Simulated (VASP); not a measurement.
# PtS2 (P-3m1) in VASP: notebook

The runs below take PtS2 through relaxation of cell and atoms, with LDA.

Program: VASP 6.6.1. These are calculated values, not measurements. Logs are shortened: lines on timing, memory, paths and dates and some standing lists are left out, and cuts for length are marked.

### 1 The cell of the first run

It takes space group P-3m1 (No. 164, trigonal). Conventional cell: a = 3.543 Å, b = 3.543 Å, c = 5.039 Å, α = 90.00°, β = 90.00°, γ = 120.00°. Within 3.1 Å of Pt (site symmetry -3m) lie 6 S at 2.34 Å. Within 3.1 Å of S (site symmetry 3m) lie 3 Pt at 2.34 Å and 3 S at 3.07 Å.

### 2 Relaxation of cell and atoms, LDA

Input file INCAR:

```
ALGO = Normal
EDIFF = 1E-6
EDIFFG = -0.002
ENCUT = 600
GGA = CA
IBRION = 2
ISIF = 3
ISMEAR = -1
LASPH = T
LCHARG = F
LREAL = F
LWAVE = F
NELM = 100
NSW = 100
PREC = Accurate
SIGMA = 0.1
```

Input file KPOINTS:

```
k-points
0
Gamma
  10 10 6
```

Input file POSCAR:

```
PtS2
1.0
    3.5432000000      0.0000000000      0.0000000000
   -1.7716000000      3.0685012107      0.0000000000
    0.0000000000      0.0000000000      5.0388000000
Pt S
1 2
Direct
    0.0000000000      0.0000000000      0.0000000000
    0.3333333333      0.6666666667      0.2270000000
    0.6666666667      0.3333333333      0.7730000000
```

Potentials or basis: VASP PAW LDA potentials, release 64 (Pt, S).

Command:

```
cat potpaw_LDA.64/Pt/POTCAR potpaw_LDA.64/S/POTCAR > POTCAR
mpirun -np 1 vasp_std > vasp.out
```

OUTCAR:

```text
EDIFF = 1E-6
   EDIFFG = -0.002
   ENCUT = 600
   GGA = CA
   IBRION = 2
   ISIF = 3
   ISMEAR = -1
   LASPH = T
   LREAL = F
   NELM = 100
   NSW = 100
   PREC = Accurate

 ion  position               nearest neighbor table
   1  0.000  0.000  0.000-   2 2.34   3 2.34   3 2.34   2 2.34   3 2.34   2 2.34
   2  0.333  0.667  0.227-   1 2.34   1 2.34   1 2.34
   3  0.667  0.333  0.773-   1 2.34   1 2.34   1 2.34

  LATTYP: Found a hexagonal cell.
 ALAT       =     3.5432000000
 C/A-ratio  =     1.4221043125

  Lattice vectors:

 A1 = (   3.5432000000,   0.0000000000,   0.0000000000)
 A2 = (  -1.7716000000,   3.0685012107,   0.0000000000)
 A3 = (   0.0000000000,   0.0000000000,   5.0388000000)

Analysis of symmetry for initial positions (statically):
=====================================================================
 Subroutine PRICEL returns:
 Original cell was already a primitive cell.

 Routine SETGRP: Setting up the symmetry group for a
 hexagonal supercell.

 Subroutine GETGRP returns: Found 12 space group operations
 (whereof 12 operations were pure point group operations)
 out of a pool of 24 trial point group operations.

The static configuration has the point symmetry D_3d.

Analysis of symmetry for dynamics (positions and initial velocities):
=====================================================================
 Subroutine PRICEL returns:
 Original cell was already a primitive cell.

 Routine SETGRP: Setting up the symmetry group for a
 hexagonal supercell.

 Subroutine GETGRP returns: Found 12 space group operations
 (whereof 12 operations were pure point group operations)
 out of a pool of 24 trial point group operations.

The dynamic configuration has the point symmetry D_3d.

 Subroutine INISYM returns: Found 12 space group operations
 (whereof 12 operations are pure point group operations),
 and found     1 'primitive' translations

----------------------------------------------------------------------------------------

                                     Primitive cell

  volume of cell :      54.7834

  direct lattice vectors                    reciprocal lattice vectors
     3.543200000  0.000000000  0.000000000     0.282230752  0.162946001  0.000000000
    -1.771600000  3.068501211  0.000000000     0.000000000  0.325892001  0.000000000
     0.000000000  0.000000000  5.038800000     0.000000000  0.000000000  0.198459951

  length of vectors
     3.543200000  3.543200000  5.038800000     0.325892001  0.325892001  0.198459951

  position of ions in fractional coordinates (direct lattice)
     0.000000000  0.000000000  0.000000000
     0.333333333  0.666666667  0.227000000
     0.666666667  0.333333333  0.773000000

  ion indices of the primitive-cell ions
   primitive index   ion index
                 1           1
                 2           2
                 3           3

----------------------------------------------------------------------------------------

 KPOINTS: k-points

Automatic generation of k-mesh.
 Grid dimensions read from file:
 generate k-points for:   10   10    6

 Generating k-lattice:

  Cartesian coordinates                     Fractional coordinates (reciprocal lattice)
     0.028223075  0.016294600  0.000000000     0.100000000 -0.000000000  0.000000000
     0.000000000  0.032589200  0.000000000     0.000000000  0.100000000  0.000000000
     0.000000000  0.000000000  0.033076658     0.000000000  0.000000000  0.166666667

  Length of vectors
     0.032589200  0.032589200  0.033076658

  Shift w.r.t. Gamma in fractional coordinates (k-lattice)
     0.000000000  0.000000000  0.000000000

 Subroutine IBZKPT returns following result:
 ===========================================

 Found     72 irreducible k-points:

 Following reciprocal coordinates:
            Coordinates               Weight
  0.000000  0.000000  0.000000      1.000000
  0.100000  0.000000  0.000000      6.000000
  0.200000  0.000000  0.000000      6.000000
  0.300000  0.000000  0.000000      6.000000
  0.400000  0.000000  0.000000      6.000000
  0.500000  0.000000  0.000000      3.000000
[... 16 lines left out ...]
  0.000000  0.400000  0.166667      6.000000
  0.500000  0.000000  0.166667      6.000000
 [... further k-points ...]
   k-points           NKPTS =     72   k-points in BZ     NKDIM =     72   number of bands    NBANDS=     15
   number of dos      NEDOS =    301   number of ions     NIONS =      3
   total plane-waves  NPLWV =  31360
   dimension x,y,z NGX =    28 NGY =   28 NGZ =   40
   dimension x,y,z NGXF=    56 NGYF=   56 NGZF=   80
   ions per type =               1   2
   NGX,Y,Z   is equivalent  to a cutoff of  13.14, 13.14, 13.20 a.u.
   NGXF,Y,Z  is equivalent  to a cutoff of  26.28, 26.28, 26.39 a.u.
 SYSTEM =  unknown system
   PREC   = accura    normal or accurate (medium, high low for compatibility)
   ISTART =      0    job   : 0-new  1-cont  2-samecut
   ICHARG =      2    charge: 1-file 2-atom 10-const
   ISPIN  =      1    spin polarized calculation?
   LNONCOLLINEAR =      F non collinear calculations
   LSORBIT =      F    spin-orbit coupling
   LASPH  =      T    aspherical Exc in radial PAW
   ENCUT  =  600.0 eV  44.10 Ry    6.64 a.u.   7.08  7.08 10.06*2*pi/ulx,y,z
   NELM   =    100;   NELMIN=  2; NELMDL= -5     # of ELM steps
   EDIFF  = 0.1E-05   stopping-criterion for ELM
   LREAL  =      F    real-space projection
   EDIFFG = -.2E-02   stopping-criterion for IOM
   NSW    =    100    number of steps for IOM
   IBRION =      2    ionic relax: 0-MD 1-quasi-New 2-CG
   NFREE  =      1    steps in history (QN), initial steepest desc. (CG)
   ISIF   =      3    stress and relaxation
   ISYM   =      2    0-nonsym 1-usesym 2-fastsym
   POTIM  = 0.5000    time-step for ionic-motion
   TEBEG  =    0.0;   TEEND  =   0.0 temperature during run
   PSTRESS=    0.0 pullay stress
   NELECT =      22.0000    total number of electrons
   NUPDOWN=      -1.0000    fix difference up-down
   EMIN   =  10.00;   EMAX   =-10.00  energy-range for DOS
   EFERMI =   0.00;   METHOD = LEGACY
   ISMEAR =    -1;   SIGMA  =   0.10  broadening in eV -4-tet -1-fermi 0-gaus
   EFERMI_NEDOS =   21; number of points for ismear=-14 and -15
   IALGO  =     38    algorithm
   IMIX   =      4    mixing-type and parameters
     AMIX     =   0.40;   BMIX     =  1.00
     AMIX_MAG =   1.60;   BMIX_MAG =  1.00
  volume/ion in A,a.u.               =      18.26       123.23
  Fermi-wavevector in a.u.,A,eV,Ry     =   1.207812  2.282434 19.848315  1.458810
  Thomas-Fermi vector in A             =   2.343439
   LORBIT       =      0    0 simple, 1 ext, 2 COOP (PROOUT), +10 PAW based schemes
   GGA     = CA    functional components
   LHFCALC =     F    Hartree Fock is set to
   AEXX    =    0.0000 exact exchange contribution
   IVDW    =     0    specifies the selected vdW correction
   LEPSILON=     F    determine dielectric tensor
   LRPA    =     F    only Hartree local field effects (RPA)
 conjugate gradient relaxation of ions
 non-spin polarized calculation
  energy-cutoff  :      600.00
  volume of cell :       54.78
 maximum number of plane-waves:      1863
   NGX = 15   NGY = 15   NGZ = 21

--------------------------------------- Ionic step        1  -------------------------------------------

 number of electron      22.0000001 magnetization

 Free energy of the ion-electron system (eV)
  ---------------------------------------------------
  ext. energy  EPLUGINS =         0.00000000
  ---------------------------------------------------
  free energy    TOTEN  =       -18.12452081 eV

  energy without entropy =      -18.12227949  energy(sigma->0) =      -18.12340015

------------------------ aborting loop because EDIFF is reached ----------------------------------------

  FORCE on cell =-STRESS in cart. coord.  units (eV):
  Direction    XX          YY          ZZ          XY          YZ          ZX
  --------------------------------------------------------------------------------------
  -------------------------------------------------------------------------------------
  Total        1.2707114      1.2707114      1.1463831      0.0000000      0.0000000      0.0000000
  in kB       37.1627990     37.1627990     33.5267357      0.0000000      0.0000000      0.0000000
  external PRESSURE =      35.9507779 kB  Pullay stress =       0.0000000 kB
[... 92 lines left out ...]
  FREE ENERGIE OF THE ION-ELECTRON SYSTEM (eV)
  ---------------------------------------------------
  free  energy   TOTEN  =       -18.1498590443 eV

  energy  without entropy=      -18.1470322596  energy(sigma->0) =      -18.14844565

[... ionic steps 4 to 24 ...]

--------------------------------------- Ionic step       25  -------------------------------------------

 number of electron      21.9999998 magnetization

------------------------ aborting loop because EDIFF is reached ----------------------------------------
[... 69 lines left out ...]
--------------------------------------- Ionic step       27  -------------------------------------------

 number of electron      21.9999998 magnetization

 Free energy of the ion-electron system (eV)
  ---------------------------------------------------
  ext. energy  EPLUGINS =         0.00000000
  ---------------------------------------------------
  free energy    TOTEN  =       -18.21997121 eV

  energy without entropy =      -18.20832291  energy(sigma->0) =      -18.21414706

 E-fermi :   8.3293     XC(G=0): -11.5423

 val. band max:        8.2977883321   @ k =   0.0000   0.1000   0.1667
 cond. band min:       8.4835793482   @ k =   0.2000   0.1000   0.5000
 fundamental gap:      0.1857910161
 Fermi energy:         8.3292931766

 k-point     1 :       0.0000    0.0000    0.0000
  band No.  band energies     occupation
      1      -7.8184      2.00000
      2      -3.9862      2.00000
      3       0.4940      2.00000
      4       1.0612      2.00000
      5       1.0612      2.00000
      6       4.0398      2.00000
      7       4.0398      2.00000
      8       5.9209      2.00000
      9       6.7945      2.00000
     10       6.7945      2.00000
     11       8.6173      0.10632
     12       9.4871      0.00002
     13       9.4871      0.00002
     14      11.6489      0.00000
[... 401 lines left out ...]
      2      -5.3209      2.00000
      3       0.3383      2.00000
      4       1.8360      2.00000
      5       2.1774      2.00000
      6       3.8380      2.00000
      7       4.3491      2.00000
      8       4.4032      2.00000
      9       4.7245      2.00000
     10       4.8695      2.00000
     11       5.7711      2.00000
     12       9.5306      0.00001
     13      10.3764      0.00000
     14      13.3205      0.00000
     15      13.9824      0.00000

 [... further k-points ...]

------------------------ aborting loop because EDIFF is reached ----------------------------------------

  FORCE on cell =-STRESS in cart. coord.  units (eV):
  Direction    XX          YY          ZZ          XY          YZ          ZX
  --------------------------------------------------------------------------------------
  -------------------------------------------------------------------------------------
  Total       -0.0037285     -0.0037285     -0.0055469      0.0000000      0.0000000      0.0000000
  in kB       -0.1199876     -0.1199876     -0.1785052      0.0000000      0.0000000      0.0000000
  external PRESSURE =      -0.1394935 kB  Pullay stress =       0.0000000 kB
[... 18 lines left out ...]
  FREE ENERGIE OF THE ION-ELECTRON SYSTEM (eV)
  ---------------------------------------------------
  free  energy   TOTEN  =       -18.2199712138 eV

  energy  without entropy=      -18.2083229073  energy(sigma->0) =      -18.21414706

 reached required accuracy - stopping structural energy minimisation
```

Run time: 5.3 min. Hardware: 1 thread of Intel Xeon 6975P-C (Granite Rapids), shared host; peak memory 0.22 GiB.

What came out:

```
Free energy                           : -18.2200 eV
Relaxed volume                        : 16.60 Å³/atom
Relaxed cell                          : a = 3.563 Å, b = 3.563 Å, c = 4.529 Å, α = 90.00°, β = 90.00°, γ = 120.00°
Space group after relaxing (to 0.1 Å) : P-3m1 (No. 164)
Energy gained by relaxing             : 31.8 meV/atom
Ionic steps                           : 27
Pressure after relaxing               : 0.0 GPa
Band gap on the k mesh                : zero (bands 11 and 12 overlap by 0.13 eV)
```

The path:
```tsv
step	energy change (eV)	largest force (eV/Å)	pressure (GPa)	volume (Å³)
1	0.0000	0.8072	3.60	54.78
2	0.0383	0.4669	-7.54	58.10
3	-0.0253	0.2806	-1.15	56.02
4	-0.0371	0.1834	-0.84	55.49
5	-0.0438	0.0324	-0.36	54.69
6	-0.0498	0.0888	0.15	54.11
7	-0.0629	0.2640	1.94	52.36
8	-0.0533	0.6320	6.75	48.86
9	-0.0646	0.4265	3.73	51.05
10	-0.0654	0.4233	3.69	51.01
11	-0.0678	0.4136	3.58	50.89
12	-0.0723	0.3946	3.45	50.64
13	-0.0798	0.3575	3.16	50.15
14	-0.0879	0.2743	2.78	49.14
15	-0.0877	0.2356	2.73	48.77
16	-0.0880	0.2486	2.75	48.89
17	-0.0912	0.1975	2.02	49.16
18	-0.0951	0.0607	0.14	49.91
19	-0.0951	0.0524	0.01	49.96
20	-0.0951	0.0557	0.07	49.94
21	-0.0952	0.0518	0.03	49.93
22	-0.0953	0.0407	0.06	49.89
23	-0.0954	0.0179	0.05	49.82
24	-0.0953	0.0279	0.04	49.68
25	-0.0954	0.0040	0.04	49.77
26	-0.0954	0.0019	0.04	49.77
27	-0.0955	0.0014	-0.01	49.79
```

Final structure:
```yaml
crystal:
  lattice:
    - [3.56292, 0.00000, 0.00000]
    - [-1.78146, 3.08558, 0.00000]
    - [0.00000, 0.00000, 4.52860]
  atoms:
    - { symbol: Pt, position: [0.00000, 0.00000, 0.00000] }
    - { symbol: S, position: [0.33333, 0.66667, 0.26224] }
    - { symbol: S, position: [0.66667, 0.33333, 0.73776] }
```

Levels at points of the mesh, in eV from the Fermi level:
| k point | band 7 | band 8 | band 9 | band 10 | band 11 | band 12 | band 13 | band 14 | band 15 |
| --- | --- | --- | --- | --- | --- | --- | --- | --- | --- |
| (0.00, 0.00, 0.00) | -4.29 | -2.41 | -1.53 | -1.53 | 0.29 | 1.16 | 1.16 | 3.32 | 5.17 |
| (0.50, 0.00, 0.00) | -4.21 | -4.13 | -3.62 | -3.53 | -2.94 | 0.80 | 2.56 | 5.44 | 6.38 |
| (0.00, 0.00, 0.50) | -4.37 | -3.32 | -2.17 | -2.17 | -1.39 | 2.48 | 2.48 | 5.34 | 6.74 |
| (0.50, 0.00, 0.50) | -3.66 | -3.65 | -3.24 | -3.16 | -1.38 | 0.75 | 1.77 | 4.74 | 5.39 |

Caveat: spin-orbit coupling is left out, which moves the levels of the heavy elements. Zero-point motion and thermal expansion aren't in these numbers.

### 3 Relaxation of cell and atoms, LDA

Input file INCAR:

```
ALGO = Normal
EDIFF = 1E-6
EDIFFG = -0.002
ENCUT = 600
GGA = CA
IBRION = 2
ISIF = 3
ISMEAR = 0
LASPH = True
LCHARG = False
LREAL = False
LWAVE = False
NELM = 80
NSW = 100
PREC = Accurate
SIGMA = 0.025
```

KPOINTS is that of step 2.

POSCAR is that of step 2.

Potentials or basis: VASP PAW LDA potentials, release 64 (Pt, S).

Command:

```
cat potpaw_LDA.64/Pt/POTCAR potpaw_LDA.64/S/POTCAR > POTCAR
mpirun -np 1 vasp_std > vasp.out
```

Wall time 6.2 min (1 thread of Intel Xeon 6975P-C (Granite Rapids), shared host); peak memory 0.23 GiB.

Results (log left out):

* Free energy: -18.2155 eV
* Relaxed volume: 16.64 Å³/atom
* Relaxed cell: a = 3.562 Å, b = 3.562 Å, c = 4.544 Å, α = 90.00°, β = 90.00°, γ = 120.00°
* Space group after relaxing (to 0.1 Å): P-3m1 (No. 164)
* Energy gained by relaxing: 30.4 meV/atom
* Ionic steps: 35
* Pressure after relaxing: 0.0 GPa
* Band gap on the k mesh: zero (bands 11 and 12 overlap by 0.11 eV)

The path:
```tsv
step	energy change (eV)	largest force (eV/Å)	pressure (GPa)	volume (Å³)
1	0.0000	0.8054	3.59	54.78
2	0.0383	0.4684	-7.52	58.09
3	-0.0252	0.2794	-1.14	56.02
4	-0.0369	0.1817	-0.84	55.49
5	-0.0434	0.0327	-0.36	54.71
6	-0.0491	0.0889	0.15	54.14
7	-0.0612	0.2621	1.93	52.43
8	-0.0502	0.6222	6.65	49.02
9	-0.0624	0.4096	3.54	51.27
10	-0.0631	0.4063	3.50	51.23
11	-0.0654	0.3963	3.39	51.11
12	-0.0697	0.3768	3.26	50.87
13	-0.0769	0.3389	2.95	50.38
14	-0.0846	0.2655	2.56	49.38
15	-0.0844	0.2194	2.48	48.91
16	-0.0848	0.2382	2.52	49.09
17	-0.0878	0.1870	1.80	49.36
18	-0.0909	0.0611	0.10	50.06
19	-0.0909	0.0555	0.01	50.09
20	-0.0910	0.0511	-0.02	50.08
21	-0.0911	0.0398	0.02	50.05
22	-0.0913	0.0168	0.04	49.98
23	-0.0911	0.0294	0.06	49.84
24	-0.0913	0.0048	0.04	49.94
25	-0.0913	0.0009	-0.04	49.95
26	-0.0913	0.0025	-0.04	49.96
27	-0.0913	0.0001	-0.03	49.94
28	-0.0913	0.0035	0.00	49.93
29	-0.0913	0.0053	-0.02	49.92
30	-0.0913	0.0078	0.03	49.91
31	-0.0913	0.0066	0.04	49.91
32	-0.0913	0.0058	0.03	49.92
33	-0.0913	0.0055	0.01	49.92
34	-0.0913	0.0052	0.01	49.92
35	-0.0913	0.0009	-0.01	49.93
```

Final structure:
```xyz
3
Lattice="3.5618 0.0000 0.0000 -1.7809 3.0846 0.0000 0.0000 0.0000 4.5440" Properties=species:S:1:pos:R:3 pbc="T T T"
Pt    0.0000    0.0000    0.0000
S     0.0000    2.0564    1.1876
S     1.7809    1.0282    3.3564
```

Levels at points of the mesh, in eV from the Fermi level:
```tsv
k point	band 7	band 8	band 9	band 10	band 11	band 12	band 13	band 14	band 15
(0.00, 0.00, 0.00)	-4.44	-2.55	-1.67	-1.67	0.13	1.04	1.04	3.21	5.03
(0.50, 0.00, 0.00)	-4.32	-4.28	-3.77	-3.68	-3.07	0.67	2.40	5.28	6.22
(0.00, 0.00, 0.50)	-4.52	-3.45	-2.29	-2.29	-1.52	2.33	2.33	5.19	6.61
(0.50, 0.00, 0.50)	-3.81	-3.80	-3.39	-3.31	-1.53	0.63	1.63	4.60	5.22
```

Caveat: spin-orbit coupling is left out, which moves the levels of the heavy elements.

The gap in the log of VASP goes by the Fermi energy; the results here count the filled bands.